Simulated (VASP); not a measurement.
Input of a VASP 6.6.1 run:

INCAR

```
ALGO = Normal
EDIFF = 1E-6
ENCUT = 520
ISIF = 2
ISMEAR = -1
LASPH = T
LCHARG = F
LREAL = F
LWAVE = F
NBANDS = 46
NELM = 60
PREC = Accurate
SIGMA = 0.02
```

KPOINTS

```
k-points
0
Gamma
  6 6 6
```

File POSCAR:

```
CdGeAs2
1.0
   -2.9369628107      2.9369628107      5.6152499099
    2.9369628107     -2.9369628107      5.6152499099
    2.9369628107      2.9369628107     -5.6152499099
Cd Ge As
2 2 4
Direct
    0.2500000000      0.7500000000      0.5000000000
    0.5000000000      0.5000000000      0.0000000000
    0.0000000000      0.0000000000      0.0000000000
    0.7500000000      0.2500000000      0.5000000000
    0.8750000000      0.3510022327      0.9760022327
    0.6489977673      0.6250000000      0.5239977673
    0.3750000000      0.8989977673      0.0239977673
    0.1010022327      0.1250000000      0.4760022327
```

Potentials or basis: VASP PAW LDA potentials, release 64 (Cd, Ge_d, As).

Command:

```bash
$ cat potpaw_LDA.64/Cd/POTCAR potpaw_LDA.64/Ge_d/POTCAR potpaw_LDA.64/As/POTCAR > POTCAR
$ mpirun -np 1 vasp_std > vasp.out
```

(1) Predict the largest force.

(2) Predict the pressure.

## Answers

(1) 0.015 eV/Å.

(2) 0.3 GPa.

The LDA single point behind this (8 atoms in its input) took 6.2 min on one MPI rank of Intel Xeon Platinum 8488C (Sapphire Rapids). The host was shared with other jobs.
